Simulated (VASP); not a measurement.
Set up this calculation in VASP 6.6.1, as the native input.

```yaml
Task: single point
Functional: PBE
Potentials_or_basis: VASP PAW PBE potentials, release 64 (Ba_sv, Ti_sv, O)
Cutoff: 520 eV
k_mesh: 6 × 6 × 6
Occupations: gaussian, width 0.05 eV
Spin: no spin polarisation
Dipole_correction: no
Further_INCAR_settings: ALGO = Normal; EDIFF = 1e-07; NBANDS = 28
```

The structure of BaTiO3 lies in POSCAR:

```
BaTiO3
1.0
    2.9715071390      1.8408120715      2.3563003940
   -2.7546342430      1.4651771968      2.3563003940
   -0.2168728960     -3.3059892684      2.3563003940
Ba Ti O
1 1 3
Direct
    0.0049545205      0.0049545205      0.0049545205
    0.5191875227      0.5191875227      0.5191875227
    0.4883938465      0.4883938465      0.9777702638
    0.4883938465      0.9777702638      0.4883938465
    0.9777702638      0.4883938465      0.4883938465
```

This cell differs from its parent crystal: strain +0.1312 x Voigt [0, 0, 0, 0, 0, 1].

One way to write it, as run:

INCAR

```
SYSTEM = BaTiO3
  ALGO = Normal
  EDIFF = 1E-7
  ENCUT = 520
  GGA = PE
  ISIF = 2
  ISMEAR = 0
  LASPH = .True.
  LCHARG = .False.
  LREAL = .False.
  LWAVE = .False.
  NBANDS = 28
  NELM = 60
  PREC = Accurate
  SIGMA = 0.05
```

KPOINTS

```
k-points
0
Gamma
  6 6 6
  0 0 0
```

Potentials or basis: VASP PAW PBE potentials, release 64 (Ba_sv, Ti_sv, O).

Command:

```console
$ cat potpaw_PBE.64/Ba_sv/POTCAR potpaw_PBE.64/Ti_sv/POTCAR potpaw_PBE.64/O/POTCAR > POTCAR
$ mpirun -np 1 vasp_std > vasp.out
```

It gave:

| Item | Value |
| --- | --- |
| Pressure | 3.8 GPa |
| Largest force | 0.918 eV/Å |
| Band gap on the k mesh | 2.20 eV (least direct gap 2.60 eV) |

Caveat: the cell differs from its parent crystal (strain +0.1312 x Voigt [0, 0, 0, 0, 0, 1]); the cell stands under pressure; spin-orbit coupling is left out, which moves the levels of the heavy elements.

It took 2.2 min on 1 thread of Oxide Virtual Turin-like Processor (shared host), peak memory 0.29 GiB.
